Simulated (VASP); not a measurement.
Here is a VASP 6.6.1 calculation.

INCAR

```
SYSTEM = Mo
ALGO = Normal
EDIFF = 1E-6
ENCUT = 500
GGA = PE
GGA_COMPAT = .FALSE.
ISIF = 2
ISMEAR = 0
ISPIN = 2
LASPH = .TRUE.
LCHARG = .FALSE.
LMAXMIX = 4
LORBIT = 11
LREAL = .FALSE.
LWAVE = .FALSE.
MAGMOM = 1 1 1
NBANDS = 32
NELM = 200
PREC = Accurate
SIGMA = 0.1
```

The input KPOINTS:

```
k-points
0
G
  4 4 4
  0 0 0
```

The input POSCAR:

```
Mo
1.0
    3.8080641382      0.0000000000      0.0000000000
    0.0000000000      3.8080641382      0.0000000000
    0.0000000000      0.0000000000      3.8080641382
Mo
3
Direct
    0.0000000000      0.5000000000      0.5000000000
    0.5000000000      0.0000000000      0.5000000000
    0.5000000000      0.5000000000      0.0000000000
```

Potentials or basis: VASP PAW PBE potentials, release 64 (Mo_sv).

Command:

```console
$ cat potpaw_PBE.64/Mo_sv/POTCAR > POTCAR
$ mpirun -np 1 vasp_std > vasp.out
```

Task: What does it give for the pressure?

Result: 0.3 GPa.

Task: Estimate the band gap on the k mesh.

Result: Zero (filled and empty bands overlap).

Task: Predict the net moment.

Result: 0.00 μB per cell.

Caveat: the k points lie up to 0.41 Å⁻¹ apart, too coarse for converged energies and pressures of a metal.

Timing: the PBE single point behind this (3 atoms in its input) took 21 s of wall time on one MPI rank of Intel Xeon 8481C. The host was shared with other jobs.
